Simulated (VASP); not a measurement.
# InP in VASP: notebook

The runs below take InP through single point, with r2SCAN.

Everything below comes from runs of VASP 6.6.1. Logs are shortened: lines on timing, memory, paths and dates and some standing lists are left out, and cuts for length are marked.

**1. The cell of the first run**

It takes space group R3m (No. 160, trigonal). Conventional cell: a = 4.219 Å, b = 4.219 Å, c = 10.175 Å, α = 90.00°, β = 90.00°, γ = 120.00°. In (site symmetry 3m) has 4 P at 2.56 to 2.57 Å within 3.4 Å. Within 3.4 Å of P (site symmetry 3m) lie 4 In at 2.56 to 2.57 Å.

**2. Single point, r2SCAN (epitaxial 111 strain +1.0%)**

The input, POSCAR:

```
InP
1.0
   -0.0306926876      2.9526328236      2.9526328236
    2.9526328236     -0.0306926876      2.9526328236
    2.9526328236      2.9526328236     -0.0306926876
In P
1 1
Direct
   -0.0008353263     -0.0008353263     -0.0008353263
    0.2508353263      0.2508353263      0.2508353263
```

The input, INCAR.step1:

```
SYSTEM = InP
PREC     = Accurate       ! precision mode
ENCUT    = 520            ! plane-wave cutoff, eV
ISMEAR   = 0              ! smearing method
SIGMA    = 0.01           ! smearing width, eV
LREAL    = .False.        ! projectors in reciprocal space
LASPH    = .True.         ! aspherical terms in the spheres
NELM     = 100            ! most SCF steps
NBANDS   = 16             ! bands
GGA      = PE             ! functional
ALGO     = Normal         ! electronic algorithm
EDIFF    = 1E-4           ! SCF threshold, eV
LWAVE    = .True.         ! write WAVECAR
LCHARG   = .False.        ! write CHGCAR
```

The input, INCAR.step2:

```
SYSTEM = InP
PREC     = Accurate       ! precision mode
ENCUT    = 520            ! plane-wave cutoff, eV
EDIFF    = 1E-6           ! SCF threshold, eV
ISMEAR   = 0              ! smearing method
SIGMA    = 0.01           ! smearing width, eV
LREAL    = .False.        ! projectors in reciprocal space
LASPH    = .True.         ! aspherical terms in the spheres
NELM     = 100            ! most SCF steps
ALGO     = Normal         ! electronic algorithm
ISIF     = 2              ! what is computed and relaxed
LWAVE    = .False.        ! write WAVECAR
LCHARG   = .True.         ! write CHGCAR
METAGGA  = R2SCAN         ! meta-GGA
LMIXTAU  = .True.       
LELF     = .True.         ! ELF
LVHAR    = .True.       
NBANDS   = 16             ! bands
ISTART   = 1
```

The input, KPOINTS:

```
Automatic mesh
0
Gamma
  8 8 8
  0 0 0
```

Potentials or basis: VASP PAW PBE potentials, release 64 (In_d, P).

On the command line:

```sh
cat potpaw_PBE.64/In_d/POTCAR potpaw_PBE.64/P/POTCAR > POTCAR
cp INCAR.step1 INCAR
mpirun -np 1 vasp_std > vasp.out
cp INCAR.step2 INCAR
mpirun -np 1 vasp_std > vasp.out
```

OUTCAR:

```text
SYSTEM = InP
   PREC = Accurate
   ENCUT = 520
   EDIFF = 1E-6
   ISMEAR = 0
   LREAL = .False.
   LASPH = .True.
   NELM = 100
   ISIF = 2
   METAGGA = R2SCAN
   ISTART = 1

 ion  position               nearest neighbor table
   1  0.999  0.999  0.999-   2 2.56   2 2.57   2 2.57   2 2.57
   2  0.251  0.251  0.251-   1 2.56   1 2.57   1 2.57   1 2.57

  LATTYP: Found a trigonal (rhomboedric) cell.
 ALAT       =     4.1757661840
 COS(alpha) =     0.4895785254

  Lattice vectors:

 A1 = (  -0.0306926876,   2.9526328236,   2.9526328236)
 A2 = (   2.9526328236,  -0.0306926876,   2.9526328236)
 A3 = (   2.9526328236,   2.9526328236,  -0.0306926876)

Analysis of symmetry for initial positions (statically):
=====================================================================
 Subroutine PRICEL returns:
 Original cell was already a primitive cell.

 Routine SETGRP: Setting up the symmetry group for a
 trigonal (rhombohedral) supercell.

 Subroutine GETGRP returns: Found  6 space group operations
 (whereof  6 operations were pure point group operations)
 out of a pool of 12 trial point group operations.

The static configuration has the point symmetry C_3v.

Analysis of symmetry for dynamics (positions and initial velocities):
=====================================================================
 Subroutine PRICEL returns:
 Original cell was already a primitive cell.

 Routine SETGRP: Setting up the symmetry group for a
 trigonal (rhombohedral) supercell.

 Subroutine GETGRP returns: Found  6 space group operations
 (whereof  6 operations were pure point group operations)
 out of a pool of 12 trial point group operations.

The dynamic configuration has the point symmetry C_3v.

 Subroutine INISYM returns: Found  6 space group operations
 (whereof  6 operations are pure point group operations),
 and found     1 'primitive' translations

----------------------------------------------------------------------------------------

                                     Primitive cell

  volume of cell :      52.2851

  direct lattice vectors                    reciprocal lattice vectors
    -0.030692688  2.952632824  2.952632824    -0.166722560  0.168473850  0.168473850
     2.952632824 -0.030692688  2.952632824     0.168473850 -0.166722560  0.168473850
     2.952632824  2.952632824 -0.030692688     0.168473850  0.168473850 -0.166722560

  length of vectors
     4.175766184  4.175766184  4.175766184     0.290797675  0.290797675  0.290797675

  position of ions in fractional coordinates (direct lattice)
     0.999164674  0.999164674  0.999164674
     0.250835326  0.250835326  0.250835326

  ion indices of the primitive-cell ions
   primitive index   ion index
                 1           1
                 2           2

----------------------------------------------------------------------------------------

 KPOINTS: Automatic mesh

Automatic generation of k-mesh.
 Grid dimensions read from file:
 generate k-points for:    8    8    8

 Generating k-lattice:

  Cartesian coordinates                     Fractional coordinates (reciprocal lattice)
    -0.020840320  0.021059231  0.021059231     0.125000000  0.000000000  0.000000000
     0.021059231 -0.020840320  0.021059231     0.000000000  0.125000000  0.000000000
     0.021059231  0.021059231 -0.020840320     0.000000000  0.000000000  0.125000000

  Length of vectors
     0.036349709  0.036349709  0.036349709

  Shift w.r.t. Gamma in fractional coordinates (k-lattice)
     0.000000000  0.000000000  0.000000000

 Subroutine IBZKPT returns following result:
 ===========================================

 Found     65 irreducible k-points:

 Following reciprocal coordinates:
            Coordinates               Weight
  0.000000  0.000000  0.000000      1.000000
  0.125000  0.000000  0.000000      6.000000
  0.250000  0.000000  0.000000      6.000000
  0.375000 -0.000000 -0.000000      6.000000
  0.500000  0.000000  0.000000      3.000000
  0.125000  0.125000  0.000000      6.000000
[... 16 lines left out ...]
  0.250000  0.125000  0.125000      6.000000
  0.375000  0.125000  0.125000      6.000000
 [... further k-points ...]
   k-points           NKPTS =     65   k-points in BZ     NKDIM =     65   number of bands    NBANDS=     16
   number of dos      NEDOS =    301   number of ions     NIONS =      2
   total plane-waves  NPLWV =  32768
   dimension x,y,z NGX =    32 NGY =   32 NGZ =   32
   dimension x,y,z NGXF=    64 NGYF=   64 NGZF=   64
   ions per type =               1   1
   NGX,Y,Z   is equivalent  to a cutoff of  12.74, 12.74, 12.74 a.u.
   NGXF,Y,Z  is equivalent  to a cutoff of  25.48, 25.48, 25.48 a.u.
 SYSTEM =  InP
   PREC   = accura    normal or accurate (medium, high low for compatibility)
   ISTART =      1    job   : 0-new  1-cont  2-samecut
   ICHARG =      0    charge: 1-file 2-atom 10-const
   ISPIN  =      1    spin polarized calculation?
   LNONCOLLINEAR =      F non collinear calculations
   LSORBIT =      F    spin-orbit coupling
   LASPH  =      T    aspherical Exc in radial PAW
   ENCUT  =  520.0 eV  38.22 Ry    6.18 a.u.   7.76  7.76  7.76*2*pi/ulx,y,z
   NELM   =    100;   NELMIN=  2; NELMDL=  0     # of ELM steps
   EDIFF  = 0.1E-05   stopping-criterion for ELM
   LREAL  =      F    real-space projection
[... 7 lines left out ...]
   TEBEG  =    0.0;   TEEND  =   0.0 temperature during run
   PSTRESS=    0.0 pullay stress
   NELECT =      18.0000    total number of electrons
   NUPDOWN=      -1.0000    fix difference up-down
   EMIN   =  10.00;   EMAX   =-10.00  energy-range for DOS
   EFERMI =   0.00;   METHOD = LEGACY
   ISMEAR =     0;   SIGMA  =   0.01  broadening in eV -4-tet -1-fermi 0-gaus
   EFERMI_NEDOS =   21; number of points for ismear=-14 and -15
   IALGO  =     38    algorithm
   IMIX   =      4    mixing-type and parameters
     AMIX     =   0.40;   BMIX     =  1.00
     AMIX_MAG =   1.60;   BMIX_MAG =  1.00
  volume/ion in A,a.u.               =      26.14       176.42
  Fermi-wavevector in a.u.,A,eV,Ry     =   1.147378  2.168230 17.911743  1.316476
  Thomas-Fermi vector in A             =   2.284058
   LORBIT       =      0    0 simple, 1 ext, 2 COOP (PROOUT), +10 PAW based schemes
   METAGGA = R2SCAN    functional components
   LHFCALC =     F    Hartree Fock is set to
   AEXX    =    0.0000 exact exchange contribution
   IVDW    =     0    specifies the selected vdW correction
   LEPSILON=     F    determine dielectric tensor
   LRPA    =     F    only Hartree local field effects (RPA)
 non-spin polarized calculation
 Gauss-broadening in eV      SIGMA  =   0.01
  energy-cutoff  :      520.00
  volume of cell :       52.29
 maximum number of plane-waves:      1420
   NGX = 15   NGY = 15   NGZ = 15

 number of electron      18.0000005 magnetization

 Free energy of the ion-electron system (eV)
  ---------------------------------------------------
  ext. energy  EPLUGINS =         0.00000000
  ---------------------------------------------------
  free energy    TOTEN  =       -32.29237615 eV

  energy without entropy =      -32.29237615  energy(sigma->0) =      -32.29237615

 E-fermi :   4.7283     XC(G=0):  -9.7043

 val. band max:        4.6648299158   @ k =   0.0000   0.0000   0.0000
 cond. band min:       5.5422399581   @ k =   0.0000   0.0000   0.0000
 fundamental gap:      0.8774100423
 Fermi energy:         4.7282761788

 k-point     1 :       0.0000    0.0000    0.0000
  band No.  band energies     occupation
      1      -9.9865      2.00000
      2      -9.9842      2.00000
      3      -9.9842      2.00000
      4      -9.8258      2.00000
      5      -9.8258      2.00000
      6      -7.1358      2.00000
[... 8 lines left out ...]
     15      14.4647      0.00000
     16      14.4647      0.00000

 k-point     2 :       0.1250    0.0000    0.0000
  band No.  band energies     occupation
      1     -10.0026      2.00000
      2      -9.9791      2.00000
      3      -9.9773      2.00000
      4      -9.8258      2.00000
      5      -9.8254      2.00000
      6      -6.9603      2.00000
[... 8 lines left out ...]
     15      13.8660      0.00000
     16      14.3265      0.00000

 k-point     3 :       0.2500    0.0000    0.0000
  band No.  band energies     occupation
      1     -10.0438      2.00000
      2      -9.9638      2.00000
      3      -9.9623      2.00000
      4      -9.8241      2.00000
      5      -9.8227      2.00000
      6      -6.4728      2.00000
[... 8 lines left out ...]
     15      13.6967      0.00000
     16      14.1772      0.00000

 k-point     4 :       0.3750   -0.0000   -0.0000
  band No.  band energies     occupation
      1     -10.0824      2.00000
      2      -9.9516      2.00000
      3      -9.9502      2.00000
      4      -9.8192      2.00000
      5      -9.8167      2.00000
      6      -5.8312      2.00000
[... 8 lines left out ...]
     15      14.4621      0.00000
     16      14.6893      0.00000

 k-point     5 :       0.5000    0.0000    0.0000
  band No.  band energies     occupation
      1     -10.0977      2.00000
      2      -9.9476      2.00000
      3      -9.9462      2.00000
      4      -9.8161      2.00000
      5      -9.8131      2.00000
      6      -5.4751      2.00000
[... 8 lines left out ...]
     15      15.6048      0.00000
     16      15.8327      0.00000

 k-point     6 :       0.1250    0.1250    0.0000
  band No.  band energies     occupation
      1     -10.0169      2.00000
      2      -9.9718      2.00000
      3      -9.9700      2.00000
      4      -9.8312      2.00000
      5      -9.8210      2.00000
      6      -6.9001      2.00000
[... 8 lines left out ...]
     15      14.6174      0.00000
     16      14.7339      0.00000
[... 267 lines left out ...]
 k-point    21 :       0.5000    0.5000    0.0000
  band No.  band energies     occupation
      1     -10.1659      2.00000
      2      -9.8880      2.00000
      3      -9.8837      2.00000
      4      -9.8714      2.00000
      5      -9.7927      2.00000
      6      -4.8225      2.00000
[... 8 lines left out ...]
     15      15.9146      0.00000
     16      16.8979      0.00000

 k-point    22 :       0.1250    0.1250    0.1250
  band No.  band energies     occupation
      1     -10.0061      2.00000
      2      -9.9767      2.00000
      3      -9.9767      2.00000
      4      -9.8257      2.00000
      5      -9.8257      2.00000
      6      -6.9538      2.00000
[... 8 lines left out ...]
     15      13.7971      0.00000
     16      14.3419      0.00000

 k-point    23 :       0.2500    0.1250    0.1250
  band No.  band energies     occupation
      1     -10.0332      2.00000
      2      -9.9688      2.00000
      3      -9.9621      2.00000
      4      -9.8298      2.00000
      5      -9.8209      2.00000
      6      -6.6698      2.00000
[... 8 lines left out ...]
     15      13.9485      0.00000
     16      15.3492      0.00000

 k-point    24 :       0.3750    0.1250    0.1250
  band No.  band energies     occupation
      1     -10.0702      2.00000
      2      -9.9527      2.00000
      3      -9.9494      2.00000
      4      -9.8291      2.00000
      5      -9.8170      2.00000
      6      -6.1170      2.00000
[... 8 lines left out ...]
     15      14.8227      0.00000
     16      15.4683      0.00000

 [... further k-points ...]
[... 5 lines left out ...]
  --------------------------------------------------------------------------------------
  -------------------------------------------------------------------------------------
  Total       -0.3558118     -0.3558118     -0.3558118      0.1530341      0.1530341      0.1530341
  in kB      -10.9031825    -10.9031825    -10.9031825      4.6894427      4.6894427      4.6894427
  external PRESSURE =     -10.9031825 kB  Pullay stress =       0.0000000 kB

 VOLUME and BASIS-vectors are now :
 -----------------------------------------------------------------------------
  energy-cutoff  :      520.00
  volume of cell :       52.29
      direct lattice vectors                 reciprocal lattice vectors
    -0.030692688  2.952632824  2.952632824    -0.166722560  0.168473850  0.168473850
     2.952632824 -0.030692688  2.952632824     0.168473850 -0.166722560  0.168473850
     2.952632824  2.952632824 -0.030692688     0.168473850  0.168473850 -0.166722560

 POSITION                                       TOTAL-FORCE (eV/Angst)
 -----------------------------------------------------------------------------------
      5.86967      5.86967      5.86967         0.000574      0.000574      0.000574
      1.47355      1.47355      1.47355        -0.000574     -0.000574     -0.000574
 -----------------------------------------------------------------------------------
    total drift:                                0.000323      0.000323      0.000323

  FREE ENERGIE OF THE ION-ELECTRON SYSTEM (eV)
  ---------------------------------------------------
  free  energy   TOTEN  =       -32.2923761540 eV

  energy  without entropy=      -32.2923761540  energy(sigma->0) =      -32.29237615
```

Run time: 2.9 min. Hardware: 1 thread of Intel Xeon 8259CL, shared host; peak memory 0.22 GiB.

What came out:

```yaml
Free_energy: -32.2924 eV
Pressure: -1.1 GPa
Band_gap_on_the_k_mesh: 0.88 eV
```

Levels at points of the mesh, in eV from the valence-band top:
```tsv
k point	band 7	band 8	band 9	band 10	band 11	band 12
(0.00, 0.00, 0.00)	-0.09	-0.09	0.00	0.88	4.32	4.32
(0.50, 0.00, 0.00)	-5.75	-1.03	-0.96	1.75	5.10	5.14
(0.50, 0.50, 0.00)	-5.77	-2.40	-2.29	1.99	2.50	9.52
(0.50, 0.50, 0.50)	-5.70	-1.08	-1.08	1.56	5.01	5.01
```

Caveat: the cell differs from its parent crystal (epitaxial 111 strain +1.0%); the PAW data sets were made with another functional, which shifts forces and pressure a little; spin-orbit coupling is left out, which moves the levels of the heavy elements.

**3. Single point, r2SCAN (epitaxial 111 strain +2.0%)**

The input, POSCAR:

```
InP
1.0
   -0.0620145514      2.9508488361      2.9508488361
    2.9508488361     -0.0620145514      2.9508488361
    2.9508488361      2.9508488361     -0.0620145514
In P
1 1
Direct
   -0.0016536349     -0.0016536349     -0.0016536349
    0.2516536349      0.2516536349      0.2516536349
```

The input, INCAR.step1:

```
ALGO = Normal
EDIFF = 1E-4
ENCUT = 520
GGA = PE
ISMEAR = 0
LASPH = True
LCHARG = False
LREAL = False
LWAVE = True
NBANDS = 16
NELM = 60
PREC = Accurate
SIGMA = 0.01
```

The input, INCAR.step2:

```
ALGO = Normal
EDIFF = 1E-7
ENCUT = 520
ISIF = 2
ISMEAR = 0
ISTART = 1
LASPH = True
LCHARG = False
LMIXTAU = True
LREAL = False
LWAVE = False
METAGGA = R2SCAN
NBANDS = 16
NELM = 60
PREC = Accurate
SIGMA = 0.01
```

The input, KPOINTS:

```
k-points
0
Gamma
  8 8 8
```

Potentials or basis: VASP PAW PBE potentials, release 64 (In_d, P).

On the command line:

```sh
cat potpaw_PBE.64/In_d/POTCAR potpaw_PBE.64/P/POTCAR > POTCAR
cp INCAR.step1 INCAR
mpirun -np 1 vasp_std > vasp.out
cp INCAR.step2 INCAR
mpirun -np 1 vasp_std > vasp.out
```

Run time: 2.9 min. Hardware: 1 thread of Intel Xeon 8259CL, shared host; peak memory 0.22 GiB.

Results (log left out):

```
Free energy            : -32.2786 eV
Pressure               : -1.9 GPa
Band gap on the k mesh : 0.73 eV
```

Stress tensor (GPa, compression positive):
```
-1.92  0.92  0.92
 0.92 -1.92  0.92
 0.92  0.92 -1.92
```

Levels at points of the mesh, in eV from the valence-band top:
```csv
k point,band 5,band 6,band 7,band 8,band 9,band 10,band 11,band 12,band 13,band 14
"(0.00, 0.00, 0.00)",-14.53,-11.76,-0.17,-0.17,0.00,0.73,4.22,4.22,4.57,8.75
"(0.50, 0.00, 0.00)",-14.52,-10.16,-5.74,-1.06,-0.94,1.70,5.05,5.13,7.31,9.70
"(0.50, 0.50, 0.00)",-14.50,-9.51,-5.76,-2.45,-2.24,1.92,2.48,9.28,9.83,9.94
"(0.50, 0.50, 0.50)",-14.52,-10.02,-5.65,-1.16,-1.16,1.34,4.88,4.88,7.26,9.79
```

Caveat: the cell differs from its parent crystal (epitaxial 111 strain +2.0%); the PAW data sets were made with another functional, which shifts forces and pressure a little; spin-orbit coupling is left out, which moves the levels of the heavy elements.

(Continued in part 2 of 2.)
